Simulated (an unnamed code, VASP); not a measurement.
**Two plane-wave programs on Hf3AlN4**

```xyz
8
Lattice="3.4453 0.0000 0.0000 0.0000 3.4453 0.0000 0.0000 0.0000 9.7449" Properties=species:S:1:pos:R:3 pbc="T T T"
Hf    1.7227    1.7227    2.4362
Hf    0.0000    0.0000    4.8724
Hf    1.7227    1.7227    7.3087
Al    0.0000    0.0000    0.0000
N     0.0000    0.0000    2.4362
N     1.7227    1.7227    4.8724
N     0.0000    0.0000    7.3087
N     1.7227    1.7227    0.0000
```

Alike in both runs: task single point; functional PBE; k mesh 6 × 6 × 2; occupations gaussian, width 0.1 eV; no spin polarisation.

|  | VASP | unnamed code |
| --- | --- | --- |
| version | VASP 6.6.1 | unnamed code |
| potentials or method | VASP PAW PBE potentials, release 64 (Hf_pv, Al, N) | scalar-relativistic, plane waves, PAW |
| plane-wave cutoff (eV) | 520 | 420 |
| valence electrons in the cell | 53 | 101 |

```tsv
	VASP	unnamed code	unnamed code less VASP
gap on the k mesh at the Fermi level (eV)	none	none	-
rms of the force components (eV/Å)	0.152	0.156	+0.0039
```

Atom by atom the forces differ by 0.013 eV/Å (rms over components). A gap of «none» marks a metal or a gap that the smearing closes. The functional is the same, so the differences come from potentials, cutoffs and numerics. VASP's potentials hold 53 valence electrons a cell and the unnamed code's 101, so a difference there can come from the potentials and not from the codes.

Spin-orbit coupling is off throughout.

Run times:

|  | VASP | unnamed code |
| --- | --- | --- |
| wall time | not given | 15 s |
| run on | 1 core | 1 thread |
| processor | AMD EPYC 7R43 (Zen 3) | Intel Xeon at 2.5 GHz (Skylake/Cascade Lake) |
| launch command | `mpirun -np 1 vasp_std > vasp.out` | `dft run input.yaml --threads 1 --pin off --max-ram 2560MiB --backend cpu --events-out ev --progress --plain --runs-dir out` |

Each run was timed once on a host shared with other jobs, which can slow it. A run may also have computed things that aren't shown. The unnamed code was a development build.
